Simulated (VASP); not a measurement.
# Ba16C (a cell with a defect) in VASP: further runs

The runs below take Ba16C (a cell with a defect) through single point, with PBE.

All numbers are computed with VASP 6.6.1; they aren't measurements. Logs are shortened: lines on timing, memory, paths and dates and some standing lists are left out, and cuts for length are marked.

## 1. The cell of the first run

The cell holds a defect, 17 atoms: a = 10.040 Å, b = 10.040 Å, c = 10.040 Å, α = 90.00°, β = 90.00°, γ = 90.00°.

## 2. Single point, PBE

File INCAR:

```
PREC = Accurate ; ENCUT = 520
EDIFF = 1E-6 ; ISMEAR = 0
SIGMA = 0.05 ; LREAL = Auto
LASPH = True ; NELM = 80
ALGO = Normal ; ISIF = 2
LWAVE = False ; LCHARG = False
GGA = PE ; NBANDS = 96
```

File KPOINTS:

```
regular mesh
0
Gamma
  2 2 2
```

File POSCAR:

```
Ba16C
1.0
   10.0400000000      0.0000000000      0.0000000000
    0.0000000000     10.0400000000      0.0000000000
    0.0000000000      0.0000000000     10.0400000000
Ba C
16 1
Direct
   -0.0056414343      0.0001632470      0.0076947211
    0.5110706175      0.0002122510     -0.0114256972
    0.0126233068      0.5002167331      0.0097492032
   -0.0056395418      0.0001631474      0.4923103586
    0.2718607570      0.2618844622      0.2500018924
    0.4778395418      0.5001021912      0.0118130478
    0.5110699203      0.0002122510      0.5114321713
    0.7375914343      0.2598031873      0.2500036853
    0.0126240040      0.5002166335      0.4902562749
    0.2720288845      0.7384501992      0.2500015936
    0.2388653386      0.2387089641      0.7500035857
    0.4778368526      0.5001019920      0.4881927291
    0.7375288845      0.7405076693      0.2500035857
    0.7556220120      0.2579287849      0.7500029880
    0.2389052789      0.7616665339      0.7500035857
    0.7555100598      0.7423588645      0.7500028884
    0.3747408367      0.5001191235      0.2500020916
```

Potentials or basis: VASP PAW PBE potentials, release 64 (Ba_sv, C).

The run is started by

```console
$ cat potpaw_PBE.64/Ba_sv/POTCAR potpaw_PBE.64/C/POTCAR > POTCAR
$ mpirun -np 1 vasp_std > vasp.out
```

OUTCAR:

```text
PREC = Accurate
   ENCUT = 520
   EDIFF = 1E-6
   ISMEAR = 0
   LREAL = Auto
   LASPH = True
   NELM = 80
   ISIF = 2
   GGA = PE

 ion  position               nearest neighbor table
   1  0.994  0.000  0.008-  15 4.30  11 4.30  14 4.37  16 4.38   8 4.40  13 4.40   5 4.54  10 4.54

   2  0.511  0.000  0.989-  14 4.30  16 4.30   8 4.34  13 4.34  11 4.35  15 4.35  10 4.42   5 4.42

   3  0.013  0.500  0.010-   5 4.28  10 4.28  15 4.34  11 4.34  13 4.39   8 4.39  16 4.40  14 4.40
                             6 4.67
   4  0.994  0.000  0.492-  15 4.30  11 4.30  14 4.37  16 4.38   8 4.40  13 4.40   5 4.54  10 4.54

   5  0.272  0.262  0.250-  17 2.61  12 3.96   6 3.96   3 4.28   9 4.28   2 4.42   7 4.42   4 4.54
                             1 4.54   8 4.68
   6  0.478  0.500  0.012-  17 2.61  10 3.96   5 3.96   8 4.28  13 4.28  11 4.42  15 4.42  16 4.54
                            14 4.54   3 4.67
   7  0.511  0.000  0.511-  14 4.30  16 4.30   8 4.34  13 4.34  11 4.35  15 4.35  10 4.42   5 4.42

   8  0.738  0.260  0.250-   6 4.28  12 4.28   7 4.34   2 4.34   9 4.39   3 4.39   4 4.40   1 4.40
                             5 4.68
   9  0.013  0.500  0.490-   5 4.28  10 4.28  15 4.34  11 4.34  13 4.39   8 4.39  16 4.40  14 4.40
                            12 4.67
  10  0.272  0.738  0.250-  17 2.61   6 3.96  12 3.96   3 4.28   9 4.28   2 4.42   7 4.42   4 4.54
                             1 4.54  13 4.67
  11  0.239  0.239  0.750-   1 4.30   4 4.30   3 4.34   9 4.34   7 4.35   2 4.35  12 4.42   6 4.42

  12  0.478  0.500  0.488-  17 2.61  10 3.96   5 3.96   8 4.28  13 4.28  11 4.42  15 4.42  16 4.54
                            14 4.54   9 4.67
  13  0.738  0.741  0.250-   6 4.28  12 4.28   7 4.34   2 4.34   9 4.39   3 4.39   4 4.40   1 4.40
                            10 4.67
  14  0.756  0.258  0.750-   2 4.30   7 4.30   1 4.37   4 4.37   3 4.40   9 4.40   6 4.54  12 4.54

  15  0.239  0.762  0.750-   1 4.30   4 4.30   3 4.34   9 4.34   7 4.35   2 4.35  12 4.42   6 4.42

  16  0.756  0.742  0.750-   2 4.30   7 4.30   1 4.38   4 4.38   3 4.40   9 4.40   6 4.54  12 4.54

  17  0.375  0.500  0.250-   5 2.61  10 2.61   6 2.61  12 2.61

  LATTYP: Found a simple cubic cell.
 ALAT       =    10.0400000000

  Lattice vectors:

 A1 = (  10.0400000000,   0.0000000000,   0.0000000000)
 A2 = (   0.0000000000,  10.0400000000,   0.0000000000)
 A3 = (   0.0000000000,   0.0000000000,  10.0400000000)

Analysis of symmetry for initial positions (statically):
=====================================================================
 Subroutine PRICEL returns:
 Original cell was already a primitive cell.

 Routine SETGRP: Setting up the symmetry group for a
 simple cubic supercell.

 Subroutine GETGRP returns: Found  2 space group operations
 (whereof  1 operations were pure point group operations)
 out of a pool of 48 trial point group operations.

The static configuration has the point symmetry C_1 .
 The point group associated with its full space group is C_1h.

Analysis of symmetry for dynamics (positions and initial velocities):
=====================================================================
 Subroutine PRICEL returns:
 Original cell was already a primitive cell.

 Routine SETGRP: Setting up the symmetry group for a
 simple cubic supercell.

 Subroutine GETGRP returns: Found  2 space group operations
 (whereof  1 operations were pure point group operations)
 out of a pool of 48 trial point group operations.

The dynamic configuration has the point symmetry C_1 .
 The point group associated with its full space group is C_1h.

 Subroutine INISYM returns: Found  2 space group operations
 (whereof  1 operations are pure point group operations),
 and found     1 'primitive' translations

----------------------------------------------------------------------------------------

                                     Primitive cell

  volume of cell :    1012.0481

  direct lattice vectors                    reciprocal lattice vectors
    10.040000000  0.000000000  0.000000000     0.099601594  0.000000000  0.000000000
     0.000000000 10.040000000  0.000000000     0.000000000  0.099601594  0.000000000
     0.000000000  0.000000000 10.040000000     0.000000000  0.000000000  0.099601594

  length of vectors
    10.040000000 10.040000000 10.040000000     0.099601594  0.099601594  0.099601594

  position of ions in fractional coordinates (direct lattice)
     0.994358566  0.000163247  0.007694721
     0.511070618  0.000212251  0.988574303
     0.012623307  0.500216733  0.009749203
     0.994360458  0.000163147  0.492310359
     0.271860757  0.261884462  0.250001892
     0.477839542  0.500102191  0.011813048
[... 9 lines left out ...]
     0.755510060  0.742358864  0.750002888
     0.374740837  0.500119123  0.250002092

  ion indices of the primitive-cell ions
   primitive index   ion index
                 1           1
                 2           2
                 3           3
                 4           4
                 5           5
                 6           6
[... 9 lines left out ...]
                16          16
                17          17

----------------------------------------------------------------------------------------

 KPOINTS: regular mesh

Automatic generation of k-mesh.
 Grid dimensions read from file:
 generate k-points for:    2    2    2

 Generating k-lattice:

  Cartesian coordinates                     Fractional coordinates (reciprocal lattice)
     0.049800797  0.000000000  0.000000000     0.500000000  0.000000000  0.000000000
     0.000000000  0.049800797  0.000000000     0.000000000  0.500000000  0.000000000
     0.000000000  0.000000000  0.049800797     0.000000000  0.000000000  0.500000000

  Length of vectors
     0.049800797  0.049800797  0.049800797

  Shift w.r.t. Gamma in fractional coordinates (k-lattice)
     0.000000000  0.000000000  0.000000000

 Subroutine IBZKPT returns following result:
 ===========================================

 Found      8 irreducible k-points:

 Following reciprocal coordinates:
            Coordinates               Weight
  0.000000  0.000000  0.000000      1.000000
  0.500000  0.000000  0.000000      1.000000
  0.000000  0.500000  0.000000      1.000000
  0.000000  0.000000  0.500000      1.000000
  0.500000  0.500000  0.000000      1.000000
  0.000000  0.500000  0.500000      1.000000
  0.500000  0.000000  0.500000      1.000000
  0.500000  0.500000  0.500000      1.000000
   k-points           NKPTS =      8   k-points in BZ     NKDIM =      8   number of bands    NBANDS=     96
   number of dos      NEDOS =    301   number of ions     NIONS =     17
   total plane-waves  NPLWV = 512000
   dimension x,y,z NGX =    80 NGY =   80 NGZ =   80
   dimension x,y,z NGXF=   160 NGYF=  160 NGZF=  160
   ions per type =              16   1
   NGX,Y,Z   is equivalent  to a cutoff of  13.25, 13.25, 13.25 a.u.
   NGXF,Y,Z  is equivalent  to a cutoff of  26.49, 26.49, 26.49 a.u.
 SYSTEM =  unknown system
   PREC   = accura    normal or accurate (medium, high low for compatibility)
   ISTART =      0    job   : 0-new  1-cont  2-samecut
   ICHARG =      2    charge: 1-file 2-atom 10-const
   ISPIN  =      1    spin polarized calculation?
   LNONCOLLINEAR =      F non collinear calculations
   LSORBIT =      F    spin-orbit coupling
   LASPH  =      T    aspherical Exc in radial PAW
   ENCUT  =  520.0 eV  38.22 Ry    6.18 a.u.  18.67 18.67 18.67*2*pi/ulx,y,z
   NELM   =     80;   NELMIN=  2; NELMDL= -5     # of ELM steps
   EDIFF  = 0.1E-05   stopping-criterion for ELM
   LREAL  =      T    real-space projection
   EDIFFG = 0.1E-04   stopping-criterion for IOM
   NSW    =      0    number of steps for IOM
   IBRION =     -1    ionic relax: 0-MD 1-quasi-New 2-CG
   NFREE  =      0    steps in history (QN), initial steepest desc. (CG)
   ISIF   =      2    stress and relaxation
   ISYM   =      2    0-nonsym 1-usesym 2-fastsym
   POTIM  = 0.5000    time-step for ionic-motion
   TEBEG  =    0.0;   TEEND  =   0.0 temperature during run
   PSTRESS=    0.0 pullay stress
   NELECT =     164.0000    total number of electrons
   NUPDOWN=      -1.0000    fix difference up-down
   EMIN   =  10.00;   EMAX   =-10.00  energy-range for DOS
   EFERMI =   0.00;   METHOD = LEGACY
   ISMEAR =     0;   SIGMA  =   0.05  broadening in eV -4-tet -1-fermi 0-gaus
   EFERMI_NEDOS =   21; number of points for ismear=-14 and -15
   IALGO  =     38    algorithm
   IMIX   =      4    mixing-type and parameters
     AMIX     =   0.40;   BMIX     =  1.00
     AMIX_MAG =   1.60;   BMIX_MAG =  1.00
  volume/ion in A,a.u.               =      59.53       401.74
  Fermi-wavevector in a.u.,A,eV,Ry     =   0.892529  1.686635 10.838513  0.796608
  Thomas-Fermi vector in A             =   2.014490
   LORBIT       =      0    0 simple, 1 ext, 2 COOP (PROOUT), +10 PAW based schemes
   GGA     = PE    functional components
   LHFCALC =     F    Hartree Fock is set to
   AEXX    =    0.0000 exact exchange contribution
   IVDW    =     0    specifies the selected vdW correction
   LEPSILON=     F    determine dielectric tensor
   LRPA    =     F    only Hartree local field effects (RPA)
 non-spin polarized calculation
 Gauss-broadening in eV      SIGMA  =   0.05
  energy-cutoff  :      520.00
  volume of cell :     1012.05
 maximum number of plane-waves:     27278
 NGX is ok and might be reduce to    80

 number of electron     163.9999993 magnetization

 Free energy of the ion-electron system (eV)
  ---------------------------------------------------
  ext. energy  EPLUGINS =         0.00000000
  ---------------------------------------------------
  free energy    TOTEN  =       -37.68023223 eV

  energy without entropy =      -37.66277621  energy(sigma->0) =      -37.67150422

 E-fermi :   1.6356     XC(G=0):  -7.4207

 val. band max:        1.6115151445   @ k =   0.0000   0.0000   0.0000
 cond. band min:       1.6477476375   @ k =   0.5000   0.5000   0.0000
 fundamental gap:      0.0362324930
 Fermi energy:         1.6356465951

 k-point     1 :       0.0000    0.0000    0.0000
  band No.  band energies     occupation
      1     -27.3210      2.00000
      2     -27.3021      2.00000
      3     -27.3013      2.00000
      4     -27.2990      2.00000
      5     -27.2843      2.00000
      6     -27.2746      2.00000
[... 765 lines left out ...]
     93       2.1230      0.00000
     94       2.2010      0.00000
 [bands above 94 left out]

------------------------ aborting loop because EDIFF is reached ----------------------------------------

  FORCE on cell =-STRESS in cart. coord.  units (eV):
  Direction    XX          YY          ZZ          XY          YZ          ZX
  --------------------------------------------------------------------------------------
  -------------------------------------------------------------------------------------
  Total        0.1072168      2.0313846      2.0188623     -0.0012874      0.0000000      0.0000000
  in kB        0.1697354      3.2158931      3.1960690     -0.0020381      0.0000000      0.0000000
  external PRESSURE =       2.1938991 kB  Pullay stress =       0.0000000 kB

 VOLUME and BASIS-vectors are now :
 -----------------------------------------------------------------------------
  energy-cutoff  :      520.00
  volume of cell :     1012.05
      direct lattice vectors                 reciprocal lattice vectors
    10.040000000  0.000000000  0.000000000     0.099601594  0.000000000  0.000000000
     0.000000000 10.040000000  0.000000000     0.000000000  0.099601594  0.000000000
     0.000000000  0.000000000 10.040000000     0.000000000  0.000000000  0.099601594

 POSITION                                       TOTAL-FORCE (eV/Angst)
 -----------------------------------------------------------------------------------
      9.98336      0.00164      0.07725        -0.002812     -0.000326      0.010555
      5.13115      0.00213      9.92529         0.005211     -0.000212      0.001046
      0.12674      5.02218      0.09788        -0.013279      0.000367      0.011506
      9.98338      0.00164      4.94280        -0.002812     -0.000326     -0.010555
      2.72948      2.62932      2.51002        -0.112570     -0.180949      0.000000
      4.79751      5.02103      0.11860         0.114548      0.000330     -0.178306
[... 9 lines left out ...]
      7.58532      7.45328      7.53003         0.003119     -0.009937      0.000000
      3.76240      5.02120      2.51002         0.001013     -0.001270      0.000000
 -----------------------------------------------------------------------------------
    total drift:                                0.002922      0.000112     -0.081407

  FREE ENERGIE OF THE ION-ELECTRON SYSTEM (eV)
  ---------------------------------------------------
  free  energy   TOTEN  =       -37.6802322346 eV

  energy  without entropy=      -37.6627762069  energy(sigma->0) =      -37.67150422
```

Run time: 34 min. Hardware: 1 thread of Intel Xeon 8481C, shared host; peak memory 1.2 GiB.

What came out:

```yaml
Free_energy: -37.6802 eV
Pressure: 0.2 GPa
Largest_force: 0.213 eV/Å
Band_gap_on_the_k_mesh: zero (bands 82 and 83 overlap by 0.42 eV)
```

Forces on the atoms (eV/Å):
```
Ba  -0.003  0.000  0.011
Ba   0.005  0.000  0.001
Ba  -0.013  0.000  0.012
Ba  -0.003  0.000 -0.011
Ba  -0.113 -0.181  0.000
Ba   0.115  0.000 -0.178
Ba   0.005  0.000 -0.001
Ba   0.012  0.013  0.000
Ba  -0.013  0.000 -0.012
Ba  -0.114  0.180  0.000
Ba  -0.006  0.001  0.000
Ba   0.115  0.000  0.178
Ba   0.012 -0.012  0.000
Ba   0.002  0.011  0.000
Ba  -0.005 -0.001  0.000
Ba   0.003 -0.010  0.000
C    0.001 -0.001  0.000
```

Levels at points of the mesh, in eV from the Fermi level:
```
           k point  band 80  band 81  band 82  band 83  band 84  band 85
(0.00, 0.00, 0.00)    -0.32    -0.32    -0.07    -0.02     0.49     0.51
(0.50, 0.00, 0.00)    -0.27    -0.24    -0.16     0.08     0.08     0.17
(0.00, 0.50, 0.00)    -0.27    -0.21    -0.19    -0.13    -0.08     0.28
(0.00, 0.00, 0.50)    -0.27    -0.21    -0.19    -0.13    -0.08     0.28
(0.50, 0.50, 0.00)    -0.19    -0.13    -0.06     0.01     0.18     0.23
(0.00, 0.50, 0.50)    -0.21    -0.15    -0.03    -0.03     0.14     0.23
(0.50, 0.00, 0.50)    -0.19    -0.13    -0.06     0.01     0.18     0.23
(0.50, 0.50, 0.50)     0.22     0.24     0.29     0.31     0.31     0.33
```

Caveat: spin-orbit coupling is left out, which moves the levels of the heavy elements.

## 3. Single point, PBE

File INCAR:

```
SYSTEM = Ba16C
  PREC = Accurate
  ENCUT = 520
  EDIFF = 1E-6
  ISMEAR = 0
  SIGMA = 0.05
  LREAL = Auto
  LASPH = .TRUE.
  NELM = 60
  ALGO = Normal
  ISIF = 2
  LWAVE = .FALSE.
  LCHARG = .FALSE.
  GGA = PE
  NBANDS = 96
```

File KPOINTS:

```
Automatic mesh
0
G
  2 2 2
  0 0 0
```

File POSCAR:

```
Ba16C
1.0
   10.0400000000      0.0000000000      0.0000000000
    0.0000000000     10.0400000000      0.0000000000
    0.0000000000      0.0000000000     10.0400000000
Ba C
16 1
Direct
   -0.0056413940      0.0001632572      0.0076947555
    0.5110705737      0.0002122824     -0.0114257008
    0.0126233059      0.5002167100      0.0097492458
   -0.0056395934      0.0001631381      0.4923103077
    0.2718607209      0.2618844864      0.2500018601
    0.4778395195      0.5001022168      0.0118130154
    0.5110699429      0.0002122504      0.5114321517
    0.7375914168      0.2598032321      0.2500036792
    0.0126239863      0.5002166391      0.4902562819
    0.2720289028      0.7384502049      0.2500016288
    0.2388652855      0.2387089190      0.7500035781
    0.4778368827      0.5001020149      0.4881927368
    0.7375289258      0.7405076324      0.2500036042
    0.7556220186      0.2579287375      0.7500029768
    0.2389052673      0.7616665247      0.7500035767
    0.7555100970      0.7423588464      0.7500029213
    0.3747408119      0.5001190877      0.2500020806
```

Potentials or basis: VASP PAW PBE potentials, release 64 (Ba_sv, C).

The run is started by

```console
$ cat potpaw_PBE.64/Ba_sv/POTCAR potpaw_PBE.64/C/POTCAR > POTCAR
$ mpirun -np 1 vasp_std > vasp.out
```

Run time: 25 min. Hardware: 1 thread of Oxide Virtual Turin-like, shared host; peak memory 1.2 GiB.

It converged, with:

```
Free energy            : -37.6802 eV
Pressure               : 0.2 GPa
Largest force          : 0.213 eV/Å
Band gap on the k mesh : zero (bands 82 and 83 overlap by 0.42 eV)
```

Forces on the atoms (eV/Å):
```
Ba  -0.003  0.000  0.011
Ba   0.005  0.000  0.001
Ba  -0.013  0.000  0.012
Ba  -0.003  0.000 -0.011
Ba  -0.113 -0.181  0.000
Ba   0.115  0.000 -0.178
Ba   0.005  0.000 -0.001
Ba   0.012  0.013  0.000
Ba  -0.013  0.000 -0.012
Ba  -0.114  0.180  0.000
Ba  -0.006  0.001  0.000
Ba   0.115  0.000  0.178
Ba   0.012 -0.012  0.000
Ba   0.002  0.011  0.000
Ba  -0.005 -0.001  0.000
Ba   0.003 -0.010  0.000
C    0.001 -0.001  0.000
```

Stress tensor (GPa, compression positive):
```
0.02 0.00 0.00
0.00 0.32 0.00
0.00 0.00 0.32
```

Levels at points of the mesh, in eV from the Fermi level:
| k point | band 79 | band 80 | band 81 | band 82 | band 83 | band 84 | band 85 | band 86 |
| --- | --- | --- | --- | --- | --- | --- | --- | --- |
| (0.00, 0.00, 0.00) | -0.57 | -0.32 | -0.32 | -0.07 | -0.02 | 0.49 | 0.51 | 0.51 |
| (0.50, 0.00, 0.00) | -0.27 | -0.27 | -0.24 | -0.16 | 0.08 | 0.08 | 0.17 | 0.25 |
| (0.00, 0.50, 0.00) | -0.28 | -0.27 | -0.21 | -0.19 | -0.13 | -0.08 | 0.28 | 0.43 |
| (0.00, 0.00, 0.50) | -0.28 | -0.27 | -0.21 | -0.19 | -0.13 | -0.08 | 0.28 | 0.43 |
| (0.50, 0.50, 0.00) | -0.20 | -0.19 | -0.13 | -0.06 | 0.01 | 0.18 | 0.23 | 0.28 |
| (0.00, 0.50, 0.50) | -0.22 | -0.21 | -0.15 | -0.03 | -0.03 | 0.14 | 0.23 | 0.23 |
| (0.50, 0.00, 0.50) | -0.20 | -0.19 | -0.13 | -0.06 | 0.01 | 0.18 | 0.23 | 0.28 |
| (0.50, 0.50, 0.50) | 0.22 | 0.22 | 0.24 | 0.29 | 0.31 | 0.31 | 0.33 | 0.34 |

Caveat: spin-orbit coupling is left out, which moves the levels of the heavy elements.

The gap in the log of VASP goes by the Fermi energy; the results here count the filled bands.